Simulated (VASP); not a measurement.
# TiSi (P4/mmm) in VASP: further runs

Runs on TiSi. Level: PBE. Tasks: single point, relaxation of cell and atoms.

Everything below comes from runs of VASP 6.6.1. Logs are shortened: lines on timing, memory, paths and dates and some standing lists are left out, and cuts for length are marked.

### Step 1. The cell of the first run

The structure is tetragonal, space group P4/mmm (No. 123). The conventional cell has a = 2.760 Å, b = 2.760 Å, c = 3.811 Å, α = 90.00°, β = 90.00°, γ = 90.00°. Within 3.6 Å of Ti (site symmetry 4/mmm) lie 8 Si at 2.73 Å and 4 Ti at 2.76 Å. Si (site symmetry 4/mmm) has 8 Ti at 2.73 Å and 4 Si at 2.76 Å within 3.6 Å.

### Step 2. Single point, PBE

Input file INCAR:

```
SYSTEM = TiSi
ALGO = Normal
EDIFF = 1E-6
ENCUT = 520
GGA = PE
ISIF = 2
ISMEAR = 0
LASPH = .TRUE.
LCHARG = .FALSE.
LREAL = .FALSE.
LWAVE = .FALSE.
NBANDS = 15
NELM = 60
PREC = Accurate
SIGMA = 0.1
```

Input file KPOINTS:

```
k-points
0
G
  6 6 6
  0 0 0
```

Input file POSCAR:

```
TiSi
1.0
    2.7604947828      0.0000000000      0.0000000000
    0.0000000000      2.7604947828      0.0000000000
    0.0000000000      0.0000000000      3.8111019589
Ti Si
1 1
Direct
    0.5000000000      0.5000000000      0.5000000000
    0.0000000000      0.0000000000      0.0000000000
```

Potentials or basis: VASP PAW PBE potentials, release 64 (Ti_sv, Si).

Launch:

```console
$ cat potpaw_PBE.64/Ti_sv/POTCAR potpaw_PBE.64/Si/POTCAR > POTCAR
$ mpirun -np 1 vasp_std > vasp.out
```

OUTCAR:

```text
SYSTEM = TiSi
   EDIFF = 1E-6
   ENCUT = 520
   GGA = PE
   ISIF = 2
   ISMEAR = 0
   LASPH = .TRUE.
   LREAL = .FALSE.
   NELM = 60
   PREC = Accurate

 ion  position               nearest neighbor table
   1  0.500  0.500  0.500-   2 2.73   2 2.73   2 2.73   2 2.73   2 2.73   2 2.73   2 2.73   2 2.73

   2  0.000  0.000  0.000-   1 2.73   1 2.73   1 2.73   1 2.73   1 2.73   1 2.73   1 2.73   1 2.73

  LATTYP: Found a simple tetragonal cell.
 ALAT       =     2.7604947828
 C/A-ratio  =     1.3805865465

  Lattice vectors:

 A1 = (   2.7604947828,   0.0000000000,   0.0000000000)
 A2 = (   0.0000000000,   2.7604947828,   0.0000000000)
 A3 = (   0.0000000000,   0.0000000000,   3.8111019589)

Analysis of symmetry for initial positions (statically):
=====================================================================
 Subroutine PRICEL returns:
 Original cell was already a primitive cell.

 Routine SETGRP: Setting up the symmetry group for a
 simple tetragonal supercell.

 Subroutine GETGRP returns: Found 16 space group operations
 (whereof 16 operations were pure point group operations)
 out of a pool of 16 trial point group operations.

The static configuration has the point symmetry D_4h.

Analysis of symmetry for dynamics (positions and initial velocities):
=====================================================================
 Subroutine PRICEL returns:
 Original cell was already a primitive cell.

 Routine SETGRP: Setting up the symmetry group for a
 simple tetragonal supercell.

 Subroutine GETGRP returns: Found 16 space group operations
 (whereof 16 operations were pure point group operations)
 out of a pool of 16 trial point group operations.

The dynamic configuration has the point symmetry D_4h.

 Subroutine INISYM returns: Found 16 space group operations
 (whereof 16 operations are pure point group operations),
 and found     1 'primitive' translations

----------------------------------------------------------------------------------------

                                     Primitive cell

  volume of cell :      29.0419

  direct lattice vectors                    reciprocal lattice vectors
     2.760494783  0.000000000  0.000000000     0.362253900  0.000000000  0.000000000
     0.000000000  2.760494783  0.000000000     0.000000000  0.362253900  0.000000000
     0.000000000  0.000000000  3.811101959     0.000000000  0.000000000  0.262391301

  length of vectors
     2.760494783  2.760494783  3.811101959     0.362253900  0.362253900  0.262391301

  position of ions in fractional coordinates (direct lattice)
     0.500000000  0.500000000  0.500000000
     0.000000000  0.000000000  0.000000000
[... 91 lines left out ...]
   EFERMI =   0.00;   METHOD = LEGACY
   ISMEAR =     0;   SIGMA  =   0.10  broadening in eV -4-tet -1-fermi 0-gaus
   EFERMI_NEDOS =   21; number of points for ismear=-14 and -15
   IALGO  =     38    algorithm
   IMIX   =      4    mixing-type and parameters
     AMIX     =   0.40;   BMIX     =  1.00
     AMIX_MAG =   1.60;   BMIX_MAG =  1.00
  volume/ion in A,a.u.               =      14.52        97.99
  Fermi-wavevector in a.u.,A,eV,Ry     =   1.342064  2.536134 24.505954  1.801137
  Thomas-Fermi vector in A             =   2.470248
   LORBIT       =      0    0 simple, 1 ext, 2 COOP (PROOUT), +10 PAW based schemes
   GGA     = PE    functional components
   LHFCALC =     F    Hartree Fock is set to
   AEXX    =    0.0000 exact exchange contribution
   IVDW    =     0    specifies the selected vdW correction
   LEPSILON=     F    determine dielectric tensor
   LRPA    =     F    only Hartree local field effects (RPA)
 non-spin polarized calculation
 Gauss-broadening in eV      SIGMA  =   0.10
  energy-cutoff  :      520.00
  volume of cell :       29.04
 maximum number of plane-waves:       796
 NGX is ok and might be reduce to    24
   NGX = 11   NGY = 11   NGZ = 15

 number of electron      16.0000004 magnetization

 Free energy of the ion-electron system (eV)
  ---------------------------------------------------
  ext. energy  EPLUGINS =         0.00000000
  ---------------------------------------------------
  free energy    TOTEN  =       -14.24860891 eV

  energy without entropy =      -14.23814631  energy(sigma->0) =      -14.24337761

 E-fermi :  10.3032     XC(G=0): -11.7631

 val. band max:       10.2825678424   @ k =   0.5000   0.1667   0.1667
 cond. band min:      10.3228584240   @ k =   0.5000   0.1667   0.0000
 fundamental gap:      0.0402905816
 Fermi energy:        10.3032295291

 k-point     1 :       0.0000    0.0000    0.0000
  band No.  band energies     occupation
      1     -46.3587      2.00000
      2     -22.7741      2.00000
      3     -22.2775      2.00000
      4     -22.2775      2.00000
      5      -1.6112      2.00000
      6       7.8439      2.00000
      7       8.4423      2.00000
      8       8.9653      2.00000
      9      12.3464      0.00000
     10      12.3464      0.00000
     11      13.6390      0.00000
     12      15.7017      0.00000
     13      15.7017      0.00000
     14      16.5816      0.00000
[... 401 lines left out ...]
      2     -22.8740      2.00000
      3     -22.7198      2.00000
      4     -22.2224      2.00000
      5       2.2610      2.00000
      6       4.7718      2.00000
      7       7.5061      2.00000
      8       9.1526      2.00000
      9      11.8148      0.00000
     10      12.1068      0.00000
     11      12.4959      0.00000
     12      13.7548      0.00000
     13      16.0953      0.00000
     14      18.8082      0.00000
     15      20.0718      0.00000

 [... further k-points ...]

------------------------ aborting loop because EDIFF is reached ----------------------------------------

  FORCE on cell =-STRESS in cart. coord.  units (eV):
  Direction    XX          YY          ZZ          XY          YZ          ZX
  --------------------------------------------------------------------------------------
  -------------------------------------------------------------------------------------
  Total       -0.0508548     -0.0508548     -0.0201869      0.0000000      0.0000000     -0.0000000
  in kB       -2.8055495     -2.8055495     -1.1136662      0.0000000      0.0000000     -0.0000000
  external PRESSURE =      -2.2415884 kB  Pullay stress =       0.0000000 kB

 VOLUME and BASIS-vectors are now :
 -----------------------------------------------------------------------------
  energy-cutoff  :      520.00
  volume of cell :       29.04
      direct lattice vectors                 reciprocal lattice vectors
     2.760494783  0.000000000  0.000000000     0.362253900  0.000000000  0.000000000
     0.000000000  2.760494783  0.000000000     0.000000000  0.362253900  0.000000000
     0.000000000  0.000000000  3.811101959     0.000000000  0.000000000  0.262391301

 POSITION                                       TOTAL-FORCE (eV/Angst)
 -----------------------------------------------------------------------------------
      1.38025      1.38025      1.90555         0.000000      0.000000      0.000000
      0.00000      0.00000      0.00000         0.000000      0.000000      0.000000
 -----------------------------------------------------------------------------------
    total drift:                                0.000000      0.000000     -0.000000

  FREE ENERGIE OF THE ION-ELECTRON SYSTEM (eV)
  ---------------------------------------------------
  free  energy   TOTEN  =       -14.2486089074 eV

  energy  without entropy=      -14.2381463060  energy(sigma->0) =      -14.24337761
```

It took 16 s on 1 thread of Intel Xeon Platinum 8259CL at 2.50GHz (Skylake/Cascade Lake), shared host; peak memory 0.15 GiB.

Results:

```
Free energy            : -14.2486 eV
Pressure               : -0.2 GPa
Band gap on the k mesh : zero (band 8 reaches 10.86 eV, above the bottom of band 9 at 9.64 eV)
```

Caveat: the k points lie up to 0.38 Å⁻¹ apart.

### Step 3. Relaxation of cell and atoms, PBE

This run uses another cell than the first one, of 15.12 Å³/atom, 1.041 times its volume.

Input file INCAR:

```
SYSTEM = TiSi
PREC     = Accurate       ! precision mode
ENCUT    = 600            ! plane-wave cutoff, eV
EDIFF    = 1E-6           ! SCF threshold, eV
ISMEAR   = 0              ! smearing method
SIGMA    = 0.1            ! smearing width, eV
LREAL    = .False.        ! projectors in reciprocal space
LASPH    = .True.         ! aspherical terms in the spheres
NELM     = 100            ! most SCF steps
ALGO     = Normal         ! electronic algorithm
ISIF     = 3              ! what is computed and relaxed
LWAVE    = .False.        ! write WAVECAR
LCHARG   = .False.        ! write CHGCAR
GGA      = PE             ! functional
IBRION   = 2              ! ionic algorithm
NSW      = 90             ! ionic steps
EDIFFG   = -0.04          ! ionic threshold
```

Input file KPOINTS:

```
regular mesh
0
Gamma
  6 6 6
  0 0 0
```

Input file POSCAR:

```
TiSi
1.0
    2.8466768840      0.0000000000      0.0000000000
    0.0000000000      2.8466768840      0.0000000000
    0.0000000000      0.0000000000      3.7311800586
Ti Si
1 1
Direct
    0.5000000000      0.5000000000      0.5000000000
    0.0000000000      0.0000000000      0.0000000000
```

Potentials or basis: VASP PAW PBE potentials, release 64 (Ti_sv, Si).

Launch:

```console
$ cat potpaw_PBE.64/Ti_sv/POTCAR potpaw_PBE.64/Si/POTCAR > POTCAR
$ mpirun -np 1 vasp_std > vasp.out
```

OUTCAR:

```text
SYSTEM = TiSi
   PREC = Accurate
   ENCUT = 600
   EDIFF = 1E-6
   ISMEAR = 0
   LREAL = .False.
   LASPH = .True.
   NELM = 100
   ISIF = 3
   GGA = PE
   IBRION = 2
   NSW = 90
   EDIFFG = -0.04

 ion  position               nearest neighbor table
   1  0.500  0.500  0.500-   2 2.74   2 2.74   2 2.74   2 2.74   2 2.74   2 2.74   2 2.74   2 2.74

   2  0.000  0.000  0.000-   1 2.74   1 2.74   1 2.74   1 2.74   1 2.74   1 2.74   1 2.74   1 2.74

  LATTYP: Found a simple tetragonal cell.
 ALAT       =     2.8466768840
 C/A-ratio  =     1.3107142857

  Lattice vectors:

 A1 = (   2.8466768840,   0.0000000000,   0.0000000000)
 A2 = (   0.0000000000,   2.8466768840,   0.0000000000)
 A3 = (   0.0000000000,   0.0000000000,   3.7311800586)

Analysis of symmetry for initial positions (statically):
=====================================================================
 Subroutine PRICEL returns:
 Original cell was already a primitive cell.

 Routine SETGRP: Setting up the symmetry group for a
 simple tetragonal supercell.

 Subroutine GETGRP returns: Found 16 space group operations
 (whereof 16 operations were pure point group operations)
 out of a pool of 16 trial point group operations.

The static configuration has the point symmetry D_4h.

Analysis of symmetry for dynamics (positions and initial velocities):
=====================================================================
 Subroutine PRICEL returns:
 Original cell was already a primitive cell.

 Routine SETGRP: Setting up the symmetry group for a
 simple tetragonal supercell.

 Subroutine GETGRP returns: Found 16 space group operations
 (whereof 16 operations were pure point group operations)
 out of a pool of 16 trial point group operations.

The dynamic configuration has the point symmetry D_4h.

 Subroutine INISYM returns: Found 16 space group operations
 (whereof 16 operations are pure point group operations),
 and found     1 'primitive' translations

----------------------------------------------------------------------------------------

[... 104 lines left out ...]
   NUPDOWN=      -1.0000    fix difference up-down
   EMIN   =  10.00;   EMAX   =-10.00  energy-range for DOS
   EFERMI =   0.00;   METHOD = LEGACY
   ISMEAR =     0;   SIGMA  =   0.10  broadening in eV -4-tet -1-fermi 0-gaus
   EFERMI_NEDOS =   21; number of points for ismear=-14 and -15
   IALGO  =     38    algorithm
   IMIX   =      4    mixing-type and parameters
     AMIX     =   0.40;   BMIX     =  1.00
     AMIX_MAG =   1.60;   BMIX_MAG =  1.00
  volume/ion in A,a.u.               =      15.12       102.02
  Fermi-wavevector in a.u.,A,eV,Ry     =   1.324161  2.502301 23.856471  1.753401
  Thomas-Fermi vector in A             =   2.453716
   LORBIT       =      0    0 simple, 1 ext, 2 COOP (PROOUT), +10 PAW based schemes
   GGA     = PE    functional components
   LHFCALC =     F    Hartree Fock is set to
   AEXX    =    0.0000 exact exchange contribution
   IVDW    =     0    specifies the selected vdW correction
   LEPSILON=     F    determine dielectric tensor
   LRPA    =     F    only Hartree local field effects (RPA)
 conjugate gradient relaxation of ions
 non-spin polarized calculation
 Gauss-broadening in eV      SIGMA  =   0.10
  energy-cutoff  :      600.00
  volume of cell :       30.24
 maximum number of plane-waves:      1026
 NGX is ok and might be reduce to    24
   NGX = 11   NGY = 11   NGZ = 15

--------------------------------------- Ionic step        1  -------------------------------------------

 number of electron      15.9999998 magnetization

 Free energy of the ion-electron system (eV)
  ---------------------------------------------------
  ext. energy  EPLUGINS =         0.00000000
  ---------------------------------------------------
  free energy    TOTEN  =       -14.20941899 eV

  energy without entropy =      -14.19427783  energy(sigma->0) =      -14.20184841

 E-fermi :   9.7633     XC(G=0): -11.5817

 val. band max:        9.7457097950   @ k =   0.5000   0.1667   0.0000
 cond. band min:       9.7670096426   @ k =   0.3333   0.3333   0.5000
 fundamental gap:      0.0212998476
 Fermi energy:         9.7632567639

 k-point     1 :       0.0000    0.0000    0.0000
  band No.  band energies     occupation
      1     -46.9805      2.00000
      2     -23.3744      2.00000
      3     -22.9722      2.00000
      4     -22.9722      2.00000
      5      -1.7706      2.00000
      6       7.5864      2.00000
      7       8.5002      2.00000
      8       8.5006      2.00000
      9      11.6446      0.00000
     10      11.6446      0.00000
     11      12.7606      0.00000
     12      14.5070      0.00000
[... 596 lines left out ...]
--------------------------------------- Ionic step        8  -------------------------------------------

 number of electron      16.0000005 magnetization

 Free energy of the ion-electron system (eV)
  ---------------------------------------------------
  ext. energy  EPLUGINS =         0.00000000
  ---------------------------------------------------
  free energy    TOTEN  =       -14.24915706 eV

  energy without entropy =      -14.23874221  energy(sigma->0) =      -14.24394963

 E-fermi :  10.3245     XC(G=0): -11.7706

 val. band max:       10.3042944584   @ k =   0.5000   0.1667   0.1667
 cond. band min:      10.3446786037   @ k =   0.5000   0.1667   0.0000
 fundamental gap:      0.0403841453
 Fermi energy:        10.3245176053

 k-point     1 :       0.0000    0.0000    0.0000
  band No.  band energies     occupation
      1     -46.3341      2.00000
      2     -22.7505      2.00000
      3     -22.2513      2.00000
      4     -22.2513      2.00000
      5      -1.6019      2.00000
      6       7.8581      2.00000
      7       8.4546      2.00000
      8       8.9830      2.00000
      9      12.3727      0.00000
     10      12.3727      0.00000
     11      13.6698      0.00000
     12      15.7403      0.00000
[... 374 lines left out ...]
  FREE ENERGIE OF THE ION-ELECTRON SYSTEM (eV)
  ---------------------------------------------------
  free  energy   TOTEN  =       -14.2491570619 eV

  energy  without entropy=      -14.2387422054  energy(sigma->0) =      -14.24394963

 reached required accuracy - stopping structural energy minimisation
```

OSZICAR:

```text
N       E                     dE             d eps       ncg     rms          rms(c)
DAV:   1     0.118648251809E+03    0.11865E+03   -0.90715E+03   960   0.159E+03
DAV:   2    -0.433693284868E+01   -0.12299E+03   -0.11919E+03   972   0.382E+02
DAV:   3    -0.152538586882E+02   -0.10917E+02   -0.10643E+02  1740   0.959E+01
[... 72 lines left out ...]
DAV:   4    -0.142491063515E+02   -0.84768E-05   -0.36463E-04  1172   0.157E-01    0.248E-02
DAV:   5    -0.142491387048E+02   -0.32353E-04   -0.43717E-05  1264   0.492E-02    0.138E-02
DAV:   6    -0.142491557687E+02   -0.17064E-04   -0.41843E-05  1412   0.334E-02    0.663E-03
DAV:   7    -0.142491569673E+02   -0.11987E-05   -0.24146E-06   844   0.132E-02    0.865E-04
DAV:   8    -0.142491570619E+02   -0.94577E-07   -0.18870E-07   488   0.459E-03
   8 F= -.14249157E+02 E0= -.14243950E+02  d E =-.229585E-03
```

Run time: 71 s. Hardware: 1 thread of Intel Xeon Platinum 8259CL at 2.50GHz (Skylake/Cascade Lake), shared host; peak memory 0.16 GiB.

What came out:

| Item | Value |
| --- | --- |
| Free energy | -14.2492 eV |
| Relaxed volume | 14.50 Å³/atom |
| Relaxed cell | a = 2.758 Å, b = 2.758 Å, c = 3.811 Å, α = 90.00°, β = 90.00°, γ = 90.00° |
| Space group after relaxing (to 0.05 Å) | P4/mmm (No. 123) |
| Energy gained by relaxing | 19.9 meV/atom |
| Ionic steps | 8 |
| Pressure after relaxing | 0.0 GPa |
| Band gap on the k mesh | zero (band 8 reaches 10.88 eV, above the bottom of band 9 at 9.66 eV) |

The path:
| step | energy change (eV) | largest force (eV/Å) | pressure (GPa) | volume (Å³) |
| --- | --- | --- | --- | --- |
| 1 | 0.0000 | 0.0000 | -4.41 | 30.24 |
| 2 | -0.0274 | 0.0000 | 3.07 | 28.45 |
| 3 | -0.0293 | 0.0000 | 1.42 | 28.78 |
| 4 | -0.0390 | 0.0000 | 0.76 | 28.85 |
| 5 | -0.0395 | 0.0000 | 0.60 | 28.87 |
| 6 | -0.0395 | 0.0000 | 0.59 | 28.87 |
| 7 | -0.0396 | 0.0000 | -0.43 | 29.09 |
| 8 | -0.0397 | 0.0000 | 0.01 | 28.99 |

Final structure:
```xyz
2
Lattice="2.7582 0.0000 0.0000 0.0000 2.7582 0.0000 0.0000 0.0000 3.8111" Properties=species:S:1:pos:R:3 pbc="T T T"
Ti    1.3791    1.3791    1.9055
Si    0.0000    0.0000    0.0000
```

Levels at points of the mesh, in eV from the Fermi level:
| k point | band 4 | band 5 | band 6 | band 7 | band 8 | band 9 | band 10 | band 11 | band 12 |
| --- | --- | --- | --- | --- | --- | --- | --- | --- | --- |
| (0.00, 0.00, 0.00) | -32.58 | -11.93 | -2.47 | -1.87 | -1.34 | 2.05 | 2.05 | 3.35 | 5.42 |
| (0.50, 0.00, 0.00) | -32.52 | -7.84 | -6.52 | -2.95 | -0.57 | 1.35 | 2.51 | 4.31 | 4.62 |
| (0.50, 0.50, 0.00) | -32.93 | -5.69 | -2.90 | -2.90 | -1.18 | -0.67 | -0.67 | 2.45 | 3.18 |
| (0.00, 0.00, 0.50) | -32.57 | -10.61 | -6.60 | -1.03 | 0.55 | 1.13 | 1.13 | 3.38 | 6.55 |
| (0.50, 0.00, 0.50) | -32.52 | -8.11 | -5.05 | -2.74 | -1.64 | 1.43 | 1.58 | 2.10 | 3.19 |
| (0.50, 0.50, 0.50) | -32.95 | -4.31 | -4.31 | -3.88 | -2.80 | 2.01 | 2.26 | 3.83 | 3.83 |

Caveat: the k points lie up to 0.38 Å⁻¹ apart in the final cell.
